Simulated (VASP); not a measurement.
# SrV2O5: single point with PBE

The system is SrV2O5, a slab with vacuum.

```
V O Sr
1.0
     3.85855    0.00000    0.00000
     0.00000    3.85855    0.00000
     0.00000    0.00000   17.85855
V O Sr
2 5 1
Direct
  0.50000 0.50000 0.39847
  0.50000 0.50000 0.60153
  0.00000 0.50000 0.39319
  0.50000 0.00000 0.39319
  0.50000 0.50000 0.50000
  0.00000 0.50000 0.60681
  0.50000 0.00000 0.60681
  0.00000 0.00000 0.50000
```

```json
{
  "Program": "VASP 6.6.1",
  "Task": "single point",
  "Functional": "PBE",
  "Potentials or basis": "VASP PAW PBE potentials, release 64 (V_sv, O, Sr_sv)",
  "Cutoff": "520 eV",
  "k mesh": "10 × 10 × 1",
  "Occupations": "methfessel-paxton, width 0.1 eV",
  "Spin": "no spin polarisation",
  "Dipole correction": "yes",
  "Further INCAR settings": "ALGO = Normal; EDIFF = 1e-06; NBANDS = 43; NELMDL = -8"
}
```

```json
{
 "Largest force": "0.103 eV/Å",
 "Band gap on the k mesh": "zero (bands 33 and 34 overlap by 1.80 eV)"
}
```

Forces on the atoms (eV/Å):
```
V    0.000  0.000 -0.103
V    0.000  0.000  0.103
O    0.000  0.000 -0.014
O    0.000  0.000 -0.014
O    0.000  0.000  0.000
O    0.000  0.000  0.014
O    0.000  0.000  0.014
Sr   0.000  0.000  0.000
```

Levels at points of the mesh, in eV from the Fermi level:
```tsv
k point	band 30	band 31	band 32	band 33	band 34	band 35	band 36	band 37
(0.00, 0.00, 0.00)	-2.13	-1.97	-1.97	-0.66	-0.66	-0.59	-0.49	0.70
(0.50, 0.00, 0.00)	-3.14	-2.83	-2.62	-0.60	0.71	0.87	1.14	1.30
(0.50, 0.50, 0.00)	-2.60	-1.26	-1.19	1.14	1.14	1.15	1.55	1.55
```

It took 10 min on 1 thread of Intel Xeon 8481C (shared host), peak memory 0.49 GiB.

Caveat: the run has no spin polarisation; semilocal functionals often make such compounds metallic where correlation or magnetic order opens a gap, which also shifts bond lengths. With open d or f shells a metallic result of PBE can be an artefact of self-interaction; +U or a hybrid may open a gap.
